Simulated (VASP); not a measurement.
# InGa3P4 (P4/mmm) in VASP: a series of runs

Runs on InGa3P4. Level: PBE. Tasks: relaxation of cell and atoms, single point.

Everything below comes from runs of VASP 6.6.1. Logs are shortened: lines on timing, memory, paths and dates and some standing lists are left out, and cuts for length are marked.

## 1. The cell of the first run

Symmetry: P4/mmm, No. 123, tetragonal system. The conventional cell has a = 3.849 Å, b = 3.849 Å, c = 10.887 Å, α = 90.00°, β = 90.00°, γ = 90.00°. In (site symmetry 4/mmm) has 6 P at 2.72 Å within 3.6 Å. Ga (site symmetry 4mm) has 6 P at 2.72 Å within 3.6 Å. Within 3.6 Å of Ga (site symmetry 4/mmm) lie 6 P at 2.72 Å. Within 3.6 Å of P (site symmetry 4/mmm) lie 2 Ga at 2.72 Å and 4 In at 2.72 Å. Within 3.6 Å of P (site symmetry 4mm) lie 1 In at 2.72 Å and 5 Ga at 2.72 Å. P (site symmetry 4/mmm) has 6 Ga at 2.72 Å within 3.6 Å.

## 2. Relaxation of cell and atoms, PBE

INCAR reads:

```
SYSTEM = InGa3P4
PREC     = Accurate       ! precision mode
ENCUT    = 600            ! plane-wave cutoff, eV
EDIFF    = 1E-6           ! SCF threshold, eV
ISMEAR   = 0              ! smearing method
SIGMA    = 0.1            ! smearing width, eV
LREAL    = .FALSE.        ! projectors in reciprocal space
LASPH    = .TRUE.         ! aspherical terms in the spheres
NELM     = 100            ! most SCF steps
ALGO     = Fast           ! electronic algorithm
ISIF     = 3              ! what is computed and relaxed
LWAVE    = .FALSE.        ! write WAVECAR
LCHARG   = .FALSE.        ! write CHGCAR
GGA      = PE             ! functional
IBRION   = 2              ! ionic algorithm
NSW      = 90             ! ionic steps
EDIFFG   = -0.04          ! ionic threshold
```

KPOINTS reads:

```
Automatic mesh
0
G
  4 4 2
  0 0 0
```

POSCAR reads:

```
InGa3P4
1.0
    3.8490441700      0.0000000000      0.0000000000
    0.0000000000      3.8490441700      0.0000000000
    0.0000000000      0.0000000000     10.8867409300
In Ga P
1 3 4
Direct
    0.5000000000      0.5000000000      0.5000000000
    0.0000000000      0.0000000000      0.7500000000
    0.0000000000      0.0000000000      0.2500000000
    0.5000000000      0.5000000000      0.0000000000
    0.0000000000      0.0000000000      0.5000000000
    0.5000000000      0.5000000000      0.2500000000
    0.0000000000      0.0000000000      0.0000000000
    0.5000000000      0.5000000000      0.7500000000
```

Potentials or basis: VASP PAW PBE potentials, release 64 (In_d, Ga_d, P).

The run is started by

```
> cat potpaw_PBE.64/In_d/POTCAR potpaw_PBE.64/Ga_d/POTCAR potpaw_PBE.64/P/POTCAR > POTCAR
> mpirun -np 1 vasp_std > vasp.out
```

OUTCAR:

```text
SYSTEM = InGa3P4
   PREC = Accurate
   ENCUT = 600
   EDIFF = 1E-6
   ISMEAR = 0
   LREAL = .FALSE.
   LASPH = .TRUE.
   NELM = 100
   ISIF = 3
   GGA = PE
   IBRION = 2
   NSW = 90
   EDIFFG = -0.04

 ion  position               nearest neighbor table
   1  0.500  0.500  0.500-   6 2.72   8 2.72   5 2.72   5 2.72   5 2.72   5 2.72
   2  0.000  0.000  0.750-   5 2.72   7 2.72   8 2.72   8 2.72   8 2.72   8 2.72
   3  0.000  0.000  0.250-   5 2.72   7 2.72   6 2.72   6 2.72   6 2.72   6 2.72
   4  0.500  0.500  0.000-   6 2.72   8 2.72   7 2.72   7 2.72   7 2.72   7 2.72
   5  0.000  0.000  0.500-   2 2.72   3 2.72   1 2.72   1 2.72   1 2.72   1 2.72
   6  0.500  0.500  0.250-   1 2.72   4 2.72   3 2.72   3 2.72   3 2.72   3 2.72
   7  0.000  0.000  0.000-   2 2.72   3 2.72   4 2.72   4 2.72   4 2.72   4 2.72
   8  0.500  0.500  0.750-   1 2.72   4 2.72   2 2.72   2 2.72   2 2.72   2 2.72

  LATTYP: Found a simple tetragonal cell.
 ALAT       =     3.8490441700
 C/A-ratio  =     2.8284271235

  Lattice vectors:

 A1 = (   3.8490441700,   0.0000000000,   0.0000000000)
 A2 = (   0.0000000000,   3.8490441700,   0.0000000000)
 A3 = (   0.0000000000,   0.0000000000,  10.8867409300)

Analysis of symmetry for initial positions (statically):
=====================================================================
 Subroutine PRICEL returns:
 Original cell was already a primitive cell.

 Routine SETGRP: Setting up the symmetry group for a
 simple tetragonal supercell.

 Subroutine GETGRP returns: Found 16 space group operations
 (whereof 16 operations were pure point group operations)
 out of a pool of 16 trial point group operations.

The static configuration has the point symmetry D_4h.

Analysis of symmetry for dynamics (positions and initial velocities):
=====================================================================
 Subroutine PRICEL returns:
 Original cell was already a primitive cell.

 Routine SETGRP: Setting up the symmetry group for a
 simple tetragonal supercell.

 Subroutine GETGRP returns: Found 16 space group operations
 (whereof 16 operations were pure point group operations)
 out of a pool of 16 trial point group operations.

The dynamic configuration has the point symmetry D_4h.

 Subroutine INISYM returns: Found 16 space group operations
 (whereof 16 operations are pure point group operations),
 and found     1 'primitive' translations

[... 93 lines left out ...]
   EDIFF  = 0.1E-05   stopping-criterion for ELM
   LREAL  =      F    real-space projection
   EDIFFG = -.4E-01   stopping-criterion for IOM
   NSW    =     90    number of steps for IOM
   IBRION =      2    ionic relax: 0-MD 1-quasi-New 2-CG
   NFREE  =      1    steps in history (QN), initial steepest desc. (CG)
   ISIF   =      3    stress and relaxation
   ISYM   =      2    0-nonsym 1-usesym 2-fastsym
   POTIM  = 0.5000    time-step for ionic-motion
   TEBEG  =    0.0;   TEEND  =   0.0 temperature during run
   PSTRESS=    0.0 pullay stress
   NELECT =      72.0000    total number of electrons
   NUPDOWN=      -1.0000    fix difference up-down
   EMIN   =  10.00;   EMAX   =-10.00  energy-range for DOS
   EFERMI =   0.00;   METHOD = LEGACY
   ISMEAR =     0;   SIGMA  =   0.10  broadening in eV -4-tet -1-fermi 0-gaus
   EFERMI_NEDOS =   21; number of points for ismear=-14 and -15
   IALGO  =     68    algorithm
   IMIX   =      4    mixing-type and parameters
     AMIX     =   0.40;   BMIX     =  1.00
     AMIX_MAG =   1.60;   BMIX_MAG =  1.00
  volume/ion in A,a.u.               =      20.16       136.05
  Fermi-wavevector in a.u.,A,eV,Ry     =   1.251174  2.364376 21.299061  1.565437
  Thomas-Fermi vector in A             =   2.385134
   LORBIT       =      0    0 simple, 1 ext, 2 COOP (PROOUT), +10 PAW based schemes
   GGA     = PE    functional components
   LHFCALC =     F    Hartree Fock is set to
   AEXX    =    0.0000 exact exchange contribution
   IVDW    =     0    specifies the selected vdW correction
   LEPSILON=     F    determine dielectric tensor
   LRPA    =     F    only Hartree local field effects (RPA)
 conjugate gradient relaxation of ions
 non-spin polarized calculation
 RMM-DIIS sequential band-by-band and
 Gauss-broadening in eV      SIGMA  =   0.10
  energy-cutoff  :      600.00
  volume of cell :      161.29
 maximum number of plane-waves:      5436
 NGX is ok and might be reduce to    32

--------------------------------------- Ionic step        1  -------------------------------------------

 number of electron      72.0000042 magnetization

 Free energy of the ion-electron system (eV)
  ---------------------------------------------------
  ext. energy  EPLUGINS =         0.00000000
  ---------------------------------------------------
  free energy    TOTEN  =       -31.59571384 eV

  energy without entropy =      -31.52170762  energy(sigma->0) =      -31.55871073

------------------------ aborting loop because EDIFF is reached ----------------------------------------

  FORCE on cell =-STRESS in cart. coord.  units (eV):
  Direction    XX          YY          ZZ          XY          YZ          ZX
  --------------------------------------------------------------------------------------
  -------------------------------------------------------------------------------------
  Total       -4.6295655     -4.6295655     -7.6765160      0.0000000      0.0000000     -0.0000000
  in kB      -45.9882773    -45.9882773    -76.2554811      0.0000000      0.0000000     -0.0000000
  external PRESSURE =     -56.0773452 kB  Pullay stress =       0.0000000 kB
[... 107 lines left out ...]
  FREE ENERGIE OF THE ION-ELECTRON SYSTEM (eV)
  ---------------------------------------------------
  free  energy   TOTEN  =       -31.9349264432 eV

  energy  without entropy=      -31.8955434160  energy(sigma->0) =      -31.91523493

[... ionic steps 4 to 11 ...]

--------------------------------------- Ionic step       12  -------------------------------------------

 number of electron      72.0000039 magnetization

------------------------ aborting loop because EDIFF is reached ----------------------------------------
[... 79 lines left out ...]
--------------------------------------- Ionic step       14  -------------------------------------------

 number of electron      72.0000031 magnetization

 Free energy of the ion-electron system (eV)
  ---------------------------------------------------
  ext. energy  EPLUGINS =         0.00000000
  ---------------------------------------------------
  free energy    TOTEN  =       -32.19645433 eV

  energy without entropy =      -32.17470083  energy(sigma->0) =      -32.18557758

 E-fermi :   6.5509     XC(G=0): -10.7186

 val. band max:        6.4769591074   @ k =   0.5000   0.0000   0.0000
 cond. band min:       6.5903316466   @ k =   0.5000   0.2500   0.5000
 fundamental gap:      0.1133725392
 Fermi energy:         6.5508630806

 k-point     1 :       0.0000    0.0000    0.0000
  band No.  band energies     occupation
      1      -8.4177      2.00000
      2      -8.2817      2.00000
      3      -8.2588      2.00000
      4      -8.2203      2.00000
      5      -8.2161      2.00000
      6      -8.1919      2.00000
[... 576 lines left out ...]
  FREE ENERGIE OF THE ION-ELECTRON SYSTEM (eV)
  ---------------------------------------------------
  free  energy   TOTEN  =       -32.1964543306 eV

  energy  without entropy=      -32.1747008306  energy(sigma->0) =      -32.18557758

 reached required accuracy - stopping structural energy minimisation
```

OSZICAR:

```text
N       E                     dE             d eps       ncg     rms          rms(c)
DAV:   1     0.674448901777E+03    0.67445E+03   -0.35649E+04  1059   0.260E+03
DAV:   2     0.828565645271E+02   -0.59159E+03   -0.57889E+03  1048   0.635E+02
DAV:   3    -0.251983044339E+02   -0.10805E+03   -0.10541E+03  1234   0.207E+02
[... 185 lines left out ...]
RMM:   3    -0.321963767846E+02    0.26951E-03   -0.38249E-03  1267   0.425E-01    0.307E-02
RMM:   4    -0.321964451800E+02   -0.68395E-04   -0.97664E-04  1447   0.187E-01    0.333E-02
RMM:   5    -0.321964576293E+02   -0.12449E-04   -0.14870E-04  1522   0.761E-02    0.334E-02
RMM:   6    -0.321964577601E+02   -0.13073E-06   -0.23499E-05  1216   0.363E-02    0.272E-02
RMM:   7    -0.321964534777E+02    0.42824E-05   -0.12686E-05  1118   0.275E-02    0.502E-03
RMM:   8    -0.321964543306E+02   -0.85285E-06   -0.98418E-06  1025   0.281E-02
  14 F= -.32196454E+02 E0= -.32185578E+02  d E =-.542846E-03
```

It took 28 min on 1 thread of Oxide Virtual Turin-like, shared host; peak memory 0.33 GiB.

What came out:

```yaml
Free_energy: -32.1965 eV
Relaxed_volume: 18.48 Å³/atom
Relaxed_cell: a = 3.813 Å, b = 3.813 Å, c = 10.169 Å, α = 90.00°, β = 90.00°, γ = 90.00°
Space_group_after_relaxing_to_0.1_Å: P4/mmm (No. 123)
Energy_gained_by_relaxing: 75.1 meV/atom
Ionic_steps: 14
Pressure_after_relaxing: 0.1 GPa
Largest_force_after_relaxing: 0.028 eV/Å
Band_gap_on_the_k_mesh: zero (bands 36 and 37 overlap by 2.19 eV)
```

Forces on the atoms (eV/Å):
```
In   0.000  0.000  0.000
Ga   0.000  0.000  0.015
Ga   0.000  0.000 -0.015
Ga   0.000  0.000  0.000
P    0.000  0.000  0.000
P    0.000  0.000  0.028
P    0.000  0.000  0.000
P    0.000  0.000 -0.028
```

Stress tensor (GPa, compression positive):
```
0.04 0.00 0.00
0.00 0.04 0.00
0.00 0.00 0.16
```

The path:
| step | energy change (eV) | largest force (eV/Å) | pressure (GPa) | volume (Å³) |
| --- | --- | --- | --- | --- |
| 1 | 0.0000 | 0.3102 | -5.61 | 161.29 |
| 2 | -0.3390 | 0.7252 | 1.10 | 145.35 |
| 3 | -0.3392 | 0.7143 | 0.94 | 145.69 |
| 4 | -0.4777 | 0.7551 | 1.85 | 144.08 |
| 5 | -0.5135 | 0.6168 | 2.65 | 143.09 |
| 6 | -0.5794 | 0.1380 | -1.08 | 149.31 |
| 7 | -0.5814 | 0.2212 | -0.13 | 148.16 |
| 8 | -0.5815 | 0.2080 | -0.28 | 148.34 |
| 9 | -0.5909 | 0.1084 | -0.16 | 148.01 |
| 10 | -0.5967 | 0.1181 | 0.17 | 147.42 |
| 11 | -0.5969 | 0.1268 | 0.24 | 147.31 |
| 12 | -0.6001 | 0.0692 | -0.02 | 148.00 |
| 13 | -0.6002 | 0.0593 | -0.09 | 148.12 |
| 14 | -0.6007 | 0.0281 | 0.08 | 147.83 |

Final structure:
```
CELL_PARAMETERS angstrom
3.81276 0.00000 0.00000
0.00000 3.81276 0.00000
0.00000 0.00000 10.16893
ATOMIC_POSITIONS crystal
In 0.50000 0.50000 0.50000
Ga 0.00000 0.00000 0.75709
Ga 0.00000 0.00000 0.24291
Ga 0.50000 0.50000 0.00000
P 0.00000 0.00000 0.50000
P 0.50000 0.50000 0.23289
P 0.00000 0.00000 0.00000
P 0.50000 0.50000 0.76712
```

Levels at points of the mesh, in eV from the Fermi level:
```tsv
k point	band 34	band 35	band 36	band 37	band 38	band 39
(0.00, 0.00, 0.00)	-1.61	-0.84	0.08	0.08	0.83	1.18
(0.50, 0.00, 0.00)	-0.07	0.09	0.11	1.24	1.78	2.48
(0.50, 0.50, 0.00)	-2.94	-2.91	-2.58	-2.08	-2.08	2.69
(0.00, 0.00, 0.50)	-1.64	-0.83	-0.83	-0.27	-0.27	2.84
(0.50, 0.00, 0.50)	-0.44	-0.29	-0.22	1.61	1.79	1.91
(0.50, 0.50, 0.50)	-3.24	-2.64	-2.64	-0.17	-0.11	-0.08
```

Caveat: the k points lie up to 0.41 Å⁻¹ apart in the final cell, too coarse for converged energies and pressures of a metal; spin-orbit coupling is left out, which moves the levels of the heavy elements.

## 3. Single point, PBE

This run uses another cell than the first one, of 18.30 Å³/atom.

INCAR reads:

```
ALGO     = Fast           # electronic algorithm
EDIFF    = 1E-6           # SCF threshold, eV
ENCUT    = 520            # plane-wave cutoff, eV
GGA      = PE             # functional
ISIF     = 2              # what is computed and relaxed
ISMEAR   = 0              # smearing method
LASPH    = T              # aspherical terms in the spheres
LCHARG   = F              # write CHGCAR
LREAL    = F              # projectors in reciprocal space
LWAVE    = F              # write WAVECAR
NBANDS   = 46             # bands
NELM     = 60             # most SCF steps
PREC     = Accurate       # precision mode
SIGMA    = 0.1            # smearing width, eV
```

KPOINTS reads:

```
k-points
0
Gamma
  10 10 4
```

POSCAR reads:

```
InGa3P4
1.0
    3.7300882880      0.0000000000      0.0000000000
    0.0000000000      3.7300882880      0.0000000000
    0.0000000000      0.0000000000     10.5242015288
In Ga P
1 3 4
Direct
    0.5000000000      0.5000000000      0.5000000000
    0.0000000000      0.0000000000      0.7553832196
    0.0000000000      0.0000000000      0.2446167804
    0.5000000000      0.5000000000      0.0000000000
    0.0000000000      0.0000000000      0.5000000000
    0.5000000000      0.5000000000      0.2371153909
    0.0000000000      0.0000000000      0.0000000000
    0.5000000000      0.5000000000      0.7628846091
```

Potentials or basis: VASP PAW PBE potentials, release 64 (In_d, Ga_d, P).

The run is started by

```
> cat potpaw_PBE.64/In_d/POTCAR potpaw_PBE.64/Ga_d/POTCAR potpaw_PBE.64/P/POTCAR > POTCAR
> mpirun -np 1 vasp_std > vasp.out
```

It took 11 min on 1 thread of Oxide Virtual Turin-like, shared host; peak memory 0.45 GiB.

It converged, with:

- Free energy: -32.6421 eV
- Pressure: 0.3 GPa
- Largest force: 0.004 eV/Å
- Band gap on the k mesh: zero (bands 36 and 37 overlap by 2.87 eV)

Forces in eV/Å, atoms in the order of the input:
```
In   0.000  0.000  0.000
Ga   0.000  0.000  0.003
Ga   0.000  0.000 -0.003
Ga   0.000  0.000  0.000
P    0.000  0.000  0.000
P    0.000  0.000  0.004
P    0.000  0.000  0.000
P    0.000  0.000 -0.004
```

Levels at points of the mesh, in eV from the Fermi level:
```tsv
k point	band 33	band 34	band 35	band 36	band 37	band 38	band 39	band 40
(0.00, 0.00, 0.00)	-1.46	-1.46	-0.38	-0.02	-0.02	0.72	0.81	1.25
(0.50, 0.00, 0.00)	0.13	0.13	0.20	0.22	1.91	2.26	2.89	2.92
(0.50, 0.50, 0.00)	-3.20	-2.66	-2.57	-2.56	-2.46	-2.46	2.28	2.76
(0.00, 0.00, 0.50)	-1.59	-1.22	-0.78	-0.78	-0.32	-0.32	2.85	3.04
(0.50, 0.00, 0.50)	-0.12	-0.05	0.01	0.10	2.20	2.26	2.41	2.76
(0.50, 0.50, 0.50)	-3.41	-3.41	-2.93	-2.93	-0.25	-0.13	-0.12	0.40
```

Caveat: spin-orbit coupling is left out, which moves the levels of the heavy elements.

## 4. Single point, PBE

This run uses another cell than the first one, of 18.30 Å³/atom.

INCAR reads:

```
SYSTEM = InGa3P4
PREC     = Accurate       ! precision mode
ENCUT    = 520            ! plane-wave cutoff, eV
EDIFF    = 1E-6           ! SCF threshold, eV
ISMEAR   = 0              ! smearing method
SIGMA    = 0.1            ! smearing width, eV
LREAL    = .False.        ! projectors in reciprocal space
LASPH    = .True.         ! aspherical terms in the spheres
NELM     = 80             ! most SCF steps
ALGO     = Fast           ! electronic algorithm
ISIF     = 2              ! what is computed and relaxed
LWAVE    = .False.        ! write WAVECAR
LCHARG   = .False.        ! write CHGCAR
GGA      = PE             ! functional
NBANDS   = 46             ! bands
```

KPOINTS reads:

```
Automatic mesh
0
Gamma
  10 10 4
  0 0 0
```

POSCAR is that of step 3.

The run is started by

```
> cat potpaw_PBE.64/In_d/POTCAR potpaw_PBE.64/Ga_d/POTCAR potpaw_PBE.64/P/POTCAR > POTCAR
> mpirun -np 1 vasp_std > vasp.out
```

It took 11 min on 1 thread of Oxide Virtual Turin-like, shared host; peak memory 0.45 GiB.

Results (log left out):

```
Free energy            : -32.6421 eV
Pressure               : 0.3 GPa
Largest force          : 0.004 eV/Å
Band gap on the k mesh : zero (bands 36 and 37 overlap by 2.87 eV)
```

Forces in eV/Å, atoms in the order of the input:
```
In   0.000  0.000  0.000
Ga   0.000  0.000  0.003
Ga   0.000  0.000 -0.003
Ga   0.000  0.000  0.000
P    0.000  0.000  0.000
P    0.000  0.000  0.004
P    0.000  0.000  0.000
P    0.000  0.000 -0.004
```

Levels at points of the mesh, in eV from the Fermi level:
| k point | band 32 | band 33 | band 34 | band 35 | band 36 | band 37 | band 38 | band 39 | band 40 | band 41 |
| --- | --- | --- | --- | --- | --- | --- | --- | --- | --- | --- |
| (0.00, 0.00, 0.00) | -1.60 | -1.46 | -1.46 | -0.38 | -0.02 | -0.02 | 0.72 | 0.81 | 1.25 | 3.56 |
| (0.50, 0.00, 0.00) | -0.13 | 0.13 | 0.13 | 0.20 | 0.22 | 1.91 | 2.26 | 2.89 | 2.92 | 3.01 |
| (0.50, 0.50, 0.00) | -4.27 | -3.20 | -2.66 | -2.57 | -2.56 | -2.46 | -2.46 | 2.28 | 2.76 | 3.57 |
| (0.00, 0.00, 0.50) | -2.24 | -1.59 | -1.22 | -0.78 | -0.78 | -0.32 | -0.32 | 2.85 | 3.04 | 3.75 |
| (0.50, 0.00, 0.50) | -1.33 | -0.12 | -0.05 | 0.01 | 0.10 | 2.20 | 2.26 | 2.41 | 2.76 | 3.44 |
| (0.50, 0.50, 0.50) | -4.25 | -3.41 | -3.41 | -2.93 | -2.93 | -0.25 | -0.13 | -0.12 | 0.40 | 4.73 |

Caveat: spin-orbit coupling is left out, which moves the levels of the heavy elements.

The gap in the log of VASP goes by the Fermi energy; the results here count the filled bands.